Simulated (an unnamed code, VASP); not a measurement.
## One calculation of MgMo, two programs

File INCAR:

```
ALGO = Normal
EDIFF = 1E-6
EDIFFG = -0.005
ENCUT = 600
GGA = PS
IBRION = 2
ISIF = 3
ISMEAR = -1
LASPH = T
LCHARG = F
LREAL = F
LWAVE = F
NELM = 80
NSW = 100
PREC = Accurate
SIGMA = 0.03
```

KPOINTS

```
k-points
0
Gamma
  13 13 13
```

Contents of POSCAR:

```
MgMo
1.0
    1.4637585839     -0.8451014124      4.7816113741
    0.0000000000      1.6902028249      4.7816113741
   -1.4637585839     -0.8451014124      4.7816113741
Mg Mo
1 1
Direct
    0.0000000000      0.0000000000      0.0000000000
    0.5000000000      0.5000000000      0.5000000000
```

Input for the unnamed code:

```yaml
crystal:
  lattice:
    - [1.4637585839, -0.8451014124, 4.7816113741]
    - [0.0, 1.6902028249, 4.7816113741]
    - [-1.4637585839, -0.8451014124, 4.7816113741]
  atoms:
    - { symbol: Mg, position: [0.0, 0.0, 0.0] }
    - { symbol: Mo, position: [0.5, 0.5, 0.5] }
kpoints:
  mp_grid: { grid: [13, 13, 13] }
scf:
  occupations: { method: fermi_dirac, width: 0.03 }
hamiltonian:
  xc: pbesol
  pseudopotentials: { kind: paw }
output:
  forces: true
  stress: true
relax:
  f_tol: 0.005
  max_steps: 80
  cell: {}
```

Alike in both runs: task relaxation of cell and atoms; functional PBEsol; k mesh 13 × 13 × 13; occupations fermi-dirac, width 0.03 eV; no spin polarisation.

```csv
,VASP,unnamed code
version,VASP 6.6.1,unnamed code
potentials or method,"VASP PAW PBE potentials, release 64 (Mg, Mo_sv)","PAW with the unnamed code's default frozen-core files, scalar-relativistic"
plane-wave cutoff (eV),600,420
valence electrons in the cell,16,24
```

```csv
,VASP,unnamed code,unnamed code less VASP
relaxed volume (Å³/atom),16.77,16.74,-0.033
relaxed length of the cell vector where the two differ most in proportion (Å),5.142,5.140,-0.0016
```

VASP's potentials were made for PBE, not for PBEsol. VASP's potentials hold 16 valence electrons a cell and the unnamed code's 24, so a difference there can come from the potentials and not from the codes.

Cost of the runs:

|  | unnamed code | VASP |
| --- | --- | --- |
| wall time | 76 s | not given |
| run on | 1 thread | 1 core |
| processor | Intel Xeon at 2.5 GHz (Skylake/Cascade Lake) | Intel Xeon Platinum 8259CL (Skylake/Cascade Lake) |
| launch command | `dft run input.yaml --threads 1 --pin off --max-ram 2048MiB --backend cpu --events-out ev --progress --plain --runs-dir out` | `mpirun -np 1 vasp_std > vasp.out` |

Each time is that of a single run on a host shared with other jobs, which can slow it. The unnamed code's time covers its whole relaxation, of 6 steps. The unnamed code was a development build.
